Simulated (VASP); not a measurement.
# SiH24C40 in VASP: further runs, part 2 of 2

VASP 6.6.1. The steps go on from the part before.

### Step 4. Single point, LDA

Input file INCAR:

```
SYSTEM = SiH24C40
PREC = Accurate ; ENCUT = 520
EDIFF = 1E-6 ; ISMEAR = -1
SIGMA = 0.02 ; LREAL = Auto
LASPH = .True. ; NELM = 120
ALGO = Normal ; ISIF = 2
LWAVE = .False. ; LCHARG = .False.
NBANDS = 132 ; GGA_COMPAT = .False.
NELMDL = -8
```

Input file KPOINTS:

```
Automatic mesh
0
Gamma
  2 1 1
  0 0 0
```

Input file POSCAR:

```
SiH24C40
1.0
    5.0487420000      0.0000000000      0.0000000000
    0.0000000000     10.0974850000      0.0000000000
    0.0000000000      0.0000000000     18.1955610000
H C Si
24 40 1
Direct
    0.4277869616      0.0000000000      0.0549584594
    0.0722132365      0.0000000000      0.0549584594
    0.9277869616      0.0000000000      0.0549584594
    0.5722132365      0.0000000000      0.0549584594
    0.4277869616      0.2499999752      0.0549584594
    0.0722132365      0.2499999752      0.0549584594
    0.9277869616      0.2499999752      0.0549584594
    0.5722132365      0.2499999752      0.0549584594
    0.4277869616      0.4999999505      0.0549584594
    0.0722132365      0.4999999505      0.0549584594
    0.9277869616      0.4999999505      0.0549584594
    0.5722132365      0.4999999505      0.0549584594
    0.4277869616      0.7500000248      0.0549584594
    0.0722132365      0.7500000248      0.0549584594
    0.9277869616      0.7500000248      0.0549584594
    0.5722132365      0.7500000248      0.0549584594
    0.2493779639      0.2456628557      0.3363254367
    0.7508819029      0.2491098526      0.3366266641
    0.2500044566      0.5029163203      0.3364309020
    0.7502837340      0.5035051798      0.3366998687
    0.2493054706      0.7493327299      0.3361529771
    0.7521618257      0.7486199781      0.3370919973
    1.2511962386      1.0020644745      0.3349702710
    0.4964050451      0.9152667224      0.3872616513
    0.2500000990      0.0000000000      0.0898405935
    0.7500000990      0.0000000000      0.0898405935
    0.2500000990      0.2499999752      0.0898405935
    0.7500000990      0.2499999752      0.0898405935
    0.2500000990      0.4999999505      0.0898405935
    0.7500000990      0.4999999505      0.0898405935
    0.2500000990      0.7500000248      0.0898405935
    0.7500000990      0.7500000248      0.0898405935
    0.2500000990      0.1250000371      0.1388910185
    0.7500000990      0.1250000371      0.1388910185
    0.2500000990      0.3750000124      0.1388910185
    0.7500000990      0.3750000124      0.1388910185
    0.2500000990      0.6249999876      0.1388910185
    0.7500000990      0.6249999876      0.1388910185
    0.2500000990      0.8749999629      0.1388910185
    0.7500000990      0.8749999629      0.1388910185
   -0.0009776693      0.1248844638      0.1833471362
    0.5007352327      0.1247735451      0.1834261115
   -0.0004963613      0.3749001855      0.1911870153
    0.5006144105      0.3748932531      0.1912197156
   -0.0000518941      0.6249769126      0.1834258367
    0.5002301563      0.6250537634      0.1835092636
    0.0003424615      0.8751575268      0.1906879376
    0.4997052731      0.8751604979      0.1908249490
    0.0000875466      0.0083889206      0.2357497524
    0.4995856394      0.0082474002      0.2360440000
   -0.0002903694      0.2405579211      0.2365867697
    0.5002606590      0.2405162276      0.2366603041
    0.0001283488      0.5089015730      0.2365604996
    0.5001313198      0.5089462376      0.2366012787
    0.0005975746      0.7417800571      0.2360943969
    0.4995888085      0.7419611913      0.2363152749
    0.2497776674      0.0446546838      0.2791518767
    0.7487934618      0.0401967421      0.2817854860
    0.2498772962      0.2043154310      0.2800847415
    0.7501799458      0.2046371943      0.2810386555
    0.2500854668      0.5450903864      0.2804473025
    0.7502807630      0.5451473312      0.2805992626
    0.2499173061      0.7056745318      0.2803753069
    0.7504146578      0.7066384352      0.2796257835
    0.7867819350      0.9565897845      0.3761317389
```

The run is started by

```bash
$ cat potpaw_LDA.64/H/POTCAR potpaw_LDA.64/C/POTCAR potpaw_LDA.64/Si/POTCAR > POTCAR
$ mpirun -np 1 vasp_std > vasp.out
```

It took 18 min on 1 thread of Oxide Virtual Turin-like, shared host; peak memory 0.69 GiB.

The run converged. Its results:

```
Free energy            : -464.9793 eV
Largest force          : 9.050 eV/Å
Band gap on the k mesh : 0.34 eV
```

Forces in eV/Å, atoms in the order of the input:
```
H   -9.041 -0.042  0.079
H    9.040 -0.046  0.079
H   -9.044 -0.048  0.077
H    9.044 -0.048  0.079
H   -9.034  0.048  0.082
H    9.037  0.052  0.079
H   -9.046  0.051  0.078
H    9.048  0.051  0.079
H   -9.041 -0.045  0.083
H    9.042 -0.046  0.083
H   -9.049 -0.043  0.082
H    9.049 -0.045  0.081
H   -9.044  0.042  0.082
H    9.043  0.040  0.078
H   -9.047  0.042  0.080
H    9.045  0.042  0.079
H   -0.002  0.020  0.046
H   -0.003  0.035  0.043
H   -0.001 -0.020  0.044
H    0.002 -0.016  0.043
H   -0.001  0.022  0.040
H    0.007  0.022  0.053
H   -0.003 -0.009  0.043
H   -0.008  0.000  0.013
C    0.005 -0.122  1.356
C   -0.001 -0.145  1.348
C   -0.004  0.141  1.405
C   -0.008  0.143  1.362
C    0.008 -0.145  1.409
C   -0.005 -0.137  1.381
C    0.002  0.141  1.360
C   -0.003  0.145  1.359
C    0.002  0.015 -3.341
C   -0.027  0.030 -3.451
C    0.008 -0.051  0.314
C   -0.001 -0.015  0.255
C    0.023  0.017 -3.333
C    0.002 -0.006 -3.377
C    0.016 -0.006  0.050
C   -0.015 -0.010  0.082
C    0.007  0.002 -0.021
C    0.001  0.002 -0.019
C    0.001  0.000  0.012
C    0.000  0.001  0.013
C    0.000 -0.001 -0.020
C   -0.002  0.002 -0.019
C   -0.001 -0.002  0.005
C    0.000  0.000  0.001
C   -0.015 -0.034 -0.004
C    0.000 -0.046  0.015
C   -0.002  0.040  0.009
C    0.000  0.043  0.010
C    0.001 -0.040  0.005
C    0.000 -0.040  0.005
C    0.000  0.046  0.004
C    0.003  0.041  0.001
C   -0.006 -0.012  0.028
C    0.029 -0.011  0.040
C   -0.002  0.007  0.026
C    0.005 -0.019  0.026
C   -0.002 -0.007  0.023
C    0.000 -0.008  0.026
C   -0.001 -0.002  0.014
C   -0.010  0.001  0.014
Si  -0.001 -0.017  0.027
```

Levels at points of the mesh, in eV from the valence-band top:
| k point | band 91 | band 92 | band 93 | band 94 | band 95 | band 96 | band 97 | band 98 |
| --- | --- | --- | --- | --- | --- | --- | --- | --- |
| (0.00, 0.00, 0.00) | -0.45 | -0.21 | -0.03 | 0.00 | 0.34 | 2.19 | 2.66 | 3.06 |
| (0.50, 0.00, 0.00) | -2.31 | -2.16 | -2.15 | -1.42 | 0.36 | 3.37 | 3.39 | 3.47 |

Caveat: the k points lie up to 0.62 Å⁻¹ apart; there is no dipole correction, which matters where the two faces differ.

### Step 5. Single point, LDA

Input file INCAR:

```
PREC = Accurate
ENCUT = 520
EDIFF = 1E-6
ISMEAR = -1
SIGMA = 0.02
LREAL = Auto
LASPH = True
NELM = 120
ALGO = Normal
ISIF = 2
LWAVE = False
LCHARG = False
NBANDS = 132
GGA_COMPAT = False
NELMDL = -8
```

Input file KPOINTS:

```
Automatic mesh
0
Gamma
  2 1 1
```

Input file POSCAR:

```
SiH24C40
1.0
    5.0487420000      0.0000000000      0.0000000000
    0.0000000000     10.0974850000      0.0000000000
    0.0000000000      0.0000000000     18.1955610000
H C Si
24 40 1
Direct
    0.4277868800      0.0000000000      0.0549584600
    0.0722131600      0.0000000000      0.0549584600
    0.9277869200      0.0000000000      0.0549584600
    0.5722132000      0.0000000000      0.0549584600
    0.4277868800      0.2500000000      0.0549584600
    0.0722131600      0.2500000000      0.0549584600
    0.9277869200      0.2500000000      0.0549584600
    0.5722132000      0.2500000000      0.0549584600
    0.4277868800      0.4999999900      0.0549584600
    0.0722131600      0.4999999900      0.0549584600
    0.9277869200      0.4999999900      0.0549584600
    0.5722132000      0.4999999900      0.0549584600
    0.4277868800      0.7499999900      0.0549584600
    0.0722131600      0.7499999900      0.0549584600
    0.9277869200      0.7499999900      0.0549584600
    0.5722132000      0.7499999900      0.0549584600
    0.2493779541      0.2456628116      0.3363254379
    0.7508818546      0.2491098815      0.3366266483
    0.2500045050      0.5029163172      0.3364308893
    0.7502837792      0.5035051518      0.3366998593
    0.2493054814      0.7493327569      0.3361529741
    0.7521617916      0.7486200108      0.3370920191
    1.2511961871      1.0020645043      0.3349702759
    0.4964050755      0.9152667153      0.3872616475
    0.2500000200      0.0000000000      0.0898405900
    0.7500000600      0.0000000000      0.0898405900
    0.2500000200      0.2500000000      0.0898405900
    0.7500000600      0.2500000000      0.0898405900
    0.2500000200      0.4999999900      0.0898405900
    0.7500000600      0.4999999900      0.0898405900
    0.2500000200      0.7499999900      0.0898405900
    0.7500000600      0.7499999900      0.0898405900
    0.2500000200      0.1250000000      0.1388910200
    0.7500000600      0.1250000000      0.1388910200
    0.2500000200      0.3749999900      0.1388910200
    0.7500000600      0.3749999900      0.1388910200
    0.2500000200      0.6249999900      0.1388910200
    0.7500000600      0.6249999900      0.1388910200
    0.2500000200      0.8749999900      0.1388910200
    0.7500000600      0.8749999900      0.1388910200
   -0.0009775953      0.1248844853      0.1833471161
    0.5007353036      0.1247735701      0.1834261192
   -0.0004963078      0.3749002325      0.1911870270
    0.5006144164      0.3748932679      0.1912197185
   -0.0000518857      0.6249769588      0.1834258468
    0.5002302442      0.6250538005      0.1835092506
    0.0003423834      0.8751575450      0.1906879357
    0.4997053632      0.8751605282      0.1908249393
    0.0000876297      0.0083889677      0.2357497323
    0.4995855819      0.0082474016      0.2360440241
   -0.0002904477      0.2405579259      0.2365867931
    0.5002606455      0.2405162552      0.2366603191
    0.0001282516      0.5089015321      0.2365604835
    0.5001313947      0.5089462800      0.2366012803
    0.0005975372      0.7417800441      0.2360943889
    0.4995887058      0.7419612191      0.2363152655
    0.2497776440      0.0446546941      0.2791518494
    0.7487935329      0.0401967932      0.2817854603
    0.2498772121      0.2043154724      0.2800847519
    0.7501799962      0.2046371494      0.2810386507
    0.2500854688      0.5450904080      0.2804473230
    0.7502806987      0.5451473774      0.2805992893
    0.2499172391      0.7056745410      0.2803753258
    0.7504147421      0.7066384251      0.2796257793
    0.7867819630      0.9565897375      0.3761317484
```

The run is started by

```bash
$ cat potpaw_LDA.64/H/POTCAR potpaw_LDA.64/C/POTCAR potpaw_LDA.64/Si/POTCAR > POTCAR
$ mpirun -np 1 vasp_std > vasp.out
```

It took 13 min on 1 thread of Oxide Virtual Turin-like, shared host; peak memory 0.69 GiB.

Results (log left out):

* Free energy: -464.9793 eV
* Largest force: 9.050 eV/Å
* Band gap on the k mesh: 0.34 eV

Forces on the atoms (eV/Å):
```
H   -9.041 -0.042  0.079
H    9.040 -0.046  0.079
H   -9.044 -0.048  0.077
H    9.044 -0.048  0.079
H   -9.034  0.048  0.082
H    9.037  0.052  0.079
H   -9.046  0.051  0.078
H    9.048  0.051  0.079
H   -9.041 -0.045  0.083
H    9.042 -0.046  0.083
H   -9.049 -0.043  0.082
H    9.049 -0.045  0.081
H   -9.044  0.042  0.082
H    9.043  0.040  0.078
H   -9.047  0.042  0.080
H    9.045  0.042  0.079
H   -0.002  0.020  0.046
H   -0.003  0.035  0.043
H   -0.001 -0.020  0.044
H    0.002 -0.016  0.043
H   -0.001  0.022  0.040
H    0.007  0.022  0.053
H   -0.003 -0.009  0.043
H   -0.008  0.000  0.013
C    0.005 -0.122  1.356
C   -0.001 -0.145  1.348
C   -0.004  0.141  1.405
C   -0.008  0.143  1.362
C    0.008 -0.145  1.409
C   -0.005 -0.137  1.381
C    0.002  0.141  1.360
C   -0.003  0.145  1.359
C    0.002  0.015 -3.341
C   -0.027  0.030 -3.451
C    0.008 -0.051  0.314
C   -0.001 -0.015  0.255
C    0.023  0.017 -3.333
C    0.002 -0.006 -3.377
C    0.016 -0.006  0.050
C   -0.015 -0.010  0.082
C    0.007  0.002 -0.021
C    0.001  0.002 -0.019
C    0.001  0.000  0.012
C    0.000  0.001  0.013
C    0.000 -0.001 -0.020
C   -0.002  0.002 -0.019
C   -0.001 -0.002  0.005
C    0.000  0.000  0.001
C   -0.015 -0.034 -0.004
C    0.000 -0.046  0.015
C   -0.002  0.040  0.009
C    0.000  0.043  0.010
C    0.001 -0.040  0.005
C    0.000 -0.040  0.005
C    0.000  0.046  0.004
C    0.003  0.041  0.001
C   -0.006 -0.012  0.028
C    0.029 -0.011  0.040
C   -0.002  0.007  0.026
C    0.005 -0.019  0.026
C   -0.002 -0.007  0.023
C    0.000 -0.008  0.026
C   -0.001 -0.002  0.014
C   -0.010  0.001  0.014
Si  -0.001 -0.017  0.027
```

Levels at points of the mesh, in eV from the valence-band top:
| k point | band 91 | band 92 | band 93 | band 94 | band 95 | band 96 | band 97 | band 98 |
| --- | --- | --- | --- | --- | --- | --- | --- | --- |
| (0.00, 0.00, 0.00) | -0.45 | -0.21 | -0.03 | 0.00 | 0.34 | 2.19 | 2.66 | 3.06 |
| (0.50, 0.00, 0.00) | -2.31 | -2.16 | -2.15 | -1.42 | 0.36 | 3.37 | 3.39 | 3.47 |

Caveat: the k points lie up to 0.62 Å⁻¹ apart; there is no dipole correction, which matters where the two faces differ.

### Step 6. The runs side by side

```csv
cell,gap on the mesh (eV),largest force (eV/Å)
"as given, atomic positions A",0.14,9.03
"as given, atomic positions B",0.25,9.05
"as given, atomic positions C",0.34,9.05
```

Alike in all rows: task single point; level LDA; potentials or basis VASP PAW LDA potentials, release 64 (H, C, Si); no spin polarisation; k mesh 2 × 1 × 1; cutoff (eV) 520; smearing fermi-dirac 0.02 eV.

Caveats: all runs use coarse meshes; there is no dipole correction, which matters where the two faces differ.

Absolute energies hang on the potentials; compare differences alone.
